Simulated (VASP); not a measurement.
Mg: single point with LDA

The system is Mg.

```
Mg
1.0
     3.13173    0.00000    0.00000
    -1.56586    2.71216    0.00000
     0.00000    0.00000    5.08436
Mg
2
Direct
  0.33333 0.66667 0.25000
  0.66667 0.33333 0.75000
```

```json
{"Program": "VASP 6.6.1", "Task": "single point", "Functional": "LDA", "Potentials or basis": "VASP PAW LDA potentials, release 64 (Mg)", "Cutoff": "520 eV", "k mesh": "15 × 15 × 8", "Occupations": "methfessel-paxton, width 0.05 eV", "Spin": "no spin polarisation", "Dipole correction": "no", "Further INCAR settings": "ALGO = Normal; EDIFF = 1e-06; NBANDS = 9"}
```

```json
{"Pressure": "-0.3 GPa", "Band gap on the k mesh": "zero (bands 2 and 3 overlap by 2.21 eV)"}
```

Stress tensor (GPa, compression positive):
```
-0.03  0.00  0.00
 0.00 -0.03  0.00
 0.00  0.00 -0.97
```

Levels at points of the mesh, in eV from the Fermi level:
```csv
k point,band 1,band 2,band 3,band 4,band 5
"(0.00, 0.00, 0.00)",-7.19,-1.76,-1.28,11.25,11.25
"(0.00, 0.00, 0.50)",-5.75,-5.75,5.19,5.19,12.00
```

Run time: 43 s on 1 thread of Intel Xeon 8259CL (shared host), peak memory 0.17 GiB.
